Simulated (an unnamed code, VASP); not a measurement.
**Two plane-wave programs on TiPbO3**

INCAR

```
SYSTEM = TiPbO3
ALGO = Normal
EDIFF = 1E-6
ENCUT = 600
GGA = PE
GGA_COMPAT = .FALSE.
ISIF = 2
ISMEAR = 0
IVDW = 13
LASPH = .TRUE.
LCHARG = .FALSE.
LREAL = .FALSE.
LWAVE = .FALSE.
NBANDS = 30
NELM = 120
PREC = Accurate
SIGMA = 0.01
```

File KPOINTS:

```
k-points
0
G
  6 6 6
  0 0 0
```

File POSCAR:

```
TiPbO3
1.0
    3.8992000000      0.0000000000      0.0000000000
    0.0000000000      3.8992000000      0.0000000000
    0.0000000000      0.0000000000      4.1499000000
Ti Pb O
1 1 3
Direct
    0.5000000000      0.5000000000      0.5382000000
    0.0000000000      0.0000000000      0.0000000000
    0.5000000000      0.5000000000      0.1130000000
    0.5000000000      0.0000000000      0.6150000000
    0.0000000000      0.5000000000      0.6150000000
```

Input for the unnamed code:

```yaml
crystal:
  lattice:
    a: 3.8992
    b: 3.8992
    c: 4.1499
    alpha: 90.0
    beta: 90.0
    gamma: 90.0
  space_group: 99
  setting:
    hermann_mauguin: P4mm
  atoms:
    - { symbol: Ti, position: [0.5, 0.5, 0.5382] }
    - { symbol: Pb, position: [0.0, 0.0, 0.0] }
    - { symbol: O, position: [0.5, 0.5, 0.113] }
    - { symbol: O, position: [0.5, 0.0, 0.615] }
basis:
  ecutwfc: 450.0
kpoints:
  mp_grid:
    grid: [6, 6, 6]
hamiltonian:
  xc: pbe
  dispersion: d4
scf:
  occupations:
    method: fixed
output:
  eigenvalues: true
```

Alike in both runs: task single point; functional PBE; dispersion D4; k mesh 6 × 6 × 6; no spin polarisation.

```csv
,VASP,unnamed code
version,VASP 6.6.1,unnamed code
potentials or method,"VASP PAW PBE potentials, release 64 (Ti_sv, Pb_d, O), cutoff 600 eV","plane waves, PAW"
occupations,"gaussian, width 0.01 eV",fixed
valence electrons in the cell,44,44
```

```csv
,VASP,unnamed code,unnamed code less VASP
gap on the k mesh at the Fermi level (eV),1.75,1.77,+0.016
```

Neither program's run includes spin-orbit coupling.
